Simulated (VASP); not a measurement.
Here is a VASP 6.6.1 calculation.

Contents of INCAR:

```
SYSTEM = GaP
  ALGO = Normal
  EDIFF = 1E-6
  ENCUT = 520
  GGA = PE
  ISIF = 2
  ISMEAR = 0
  LASPH = .True.
  LCHARG = .False.
  LREAL = .False.
  LWAVE = .False.
  NBANDS = 36
  NELM = 100
  PREC = Accurate
  SIGMA = 0.1
```

KPOINTS

```
k-points
0
Gamma
  6 6 2
  0 0 0
```

File POSCAR:

```
GaP
1.0
    1.9278757339     -3.3720511654      0.0000000000
    1.9278757339      3.3720511654      0.0000000000
    0.0000000000      0.0000000000      8.7382926830
Ga P
3 3
Direct
    0.0000000000      0.5000000000      0.3326619775
    0.5000000000      0.0000000000      0.6673380225
    0.5000000000      0.5000000000      0.0000000000
    0.5000000000      0.0000000000      0.1660282817
    0.0000000000      0.5000000000      0.8339717183
    0.0000000000      0.0000000000      0.5000000000
```

Potentials or basis: VASP PAW PBE potentials, release 64 (Ga_d, P).

The run is started by

```sh
$ cat potpaw_PBE.64/Ga_d/POTCAR potpaw_PBE.64/P/POTCAR > POTCAR
$ mpirun -np 1 vasp_std > vasp.out
```

Problem. Predict the pressure.

Solution. -0.2 GPa.

Problem. What does it give for the band gap on the k mesh?

Solution. Zero (band 27 reaches 5.70 eV, above the bottom of band 28 at 5.55 eV).

Problem. Estimate the largest force.

Solution. 0.038 eV/Å.

Stress tensor (GPa, compression positive):
```
-0.19  0.00  0.00
 0.00 -0.19  0.00
 0.00  0.00 -0.28
```

The PBE single point behind this (6 atoms in its input) took 2.5 min (wall time) on one MPI rank of Intel Xeon Platinum 8375C (Ice Lake). The host was shared with other jobs, which can slow a run.
